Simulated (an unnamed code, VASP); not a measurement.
# In2BiP: VASP beside the unnamed code

Contents of INCAR:

```
  PREC = Accurate
  ENCUT = 520
  EDIFF = 1E-7
  ISMEAR = -1
  SIGMA = 0.02
  LREAL = F
  LASPH = T
  NELM = 100
  ALGO = Normal
  ISIF = 2
  LWAVE = F
  LCHARG = T
  GGA = PE
  LELF = T
  LVHAR = T
  NBANDS = 31
```

The input KPOINTS:

```
regular mesh
0
Gamma
  6 6 6
```

Contents of POSCAR:

```
In2BiP
1.0
    2.3217301412      1.3404515220      7.6658139037
   -2.3217301412      1.3404515220      7.6658139037
    0.0000000000     -2.6809030440      7.6658139037
P Bi In
1 1 2
Direct
    0.0003372066      0.0003372066      0.0003372066
    0.5006894431      0.5006894431      0.5006894431
    0.6337748342      0.6337748342      0.6337748342
    0.1151985161      0.1151985161      0.1151985161
```

Input for the unnamed code:

```yaml
crystal:
  lattice:
    - [2.3217301412, 1.340451522, 7.6658139037]
    - [-2.3217301412, 1.340451522, 7.6658139037]
    - [0.0, -2.680903044, 7.6658139037]
  atoms:
    - { symbol: P, position: [0.0003372066, 0.0003372066, 0.0003372066] }
    - { symbol: Bi, position: [0.5006894431, 0.5006894431, 0.5006894431] }
    - { symbol: In, position: [0.6337748342, 0.6337748342, 0.6337748342] }
    - { symbol: In, position: [0.1151985161, 0.1151985161, 0.1151985161] }
kpoints:
  mp_grid: { grid: [6, 6, 6] }
  band_path:
    path:
      - [0.0, 0.0, 0.0]
      - [-0.5, -0.5, -0.5]
      - [-0.5, -0.1870509018, -0.8129490982]
      - [-0.1870509018, 0.1870509018, -0.5]
      - [0.0, 0.0, -0.5]
      - [0.0, 0.3435254509, -0.3435254509]
      - [-0.3435254509, 0.0, -0.6564745491]
      - [-0.5, 0.0, -0.5]
      - [-0.5, -0.4687050902, -0.5312949098]
    npoints: 1
hamiltonian:
  xc: pbe
scf:
  occupations: { method: fermi_dirac, width: 0.02 }
  n_extra_bands: 5
output:
  forces: true
  stress: true
  eigenvalues: true
```

Change from the starting cell: hydrostatic strain +4.1%.

Alike in both runs: task single point; functional PBE; k mesh 6 × 6 × 6; occupations fermi-dirac, width 0.02 eV; no spin polarisation.

```csv
,VASP,unnamed code
version,VASP 6.6.1,unnamed code
potentials or method,"VASP PAW PBE potentials, release 64 (P, Bi_d, In_d)","plane waves, PAW"
plane-wave cutoff (eV),520,420
valence electrons in the cell,46,46
```

The unnamed code gave:

```
pressure (GPa)                     : -2.7
rms of the force components (eV/Å) : 0.046
```

Question: What did VASP give for the same quantities?

Answer: Pressure (GPa): -2.7; rms of the force components (eV/Å): 0.047.

Atom by atom the forces differ by 0.001 eV/Å (rms over components).

Spin-orbit coupling is off throughout.
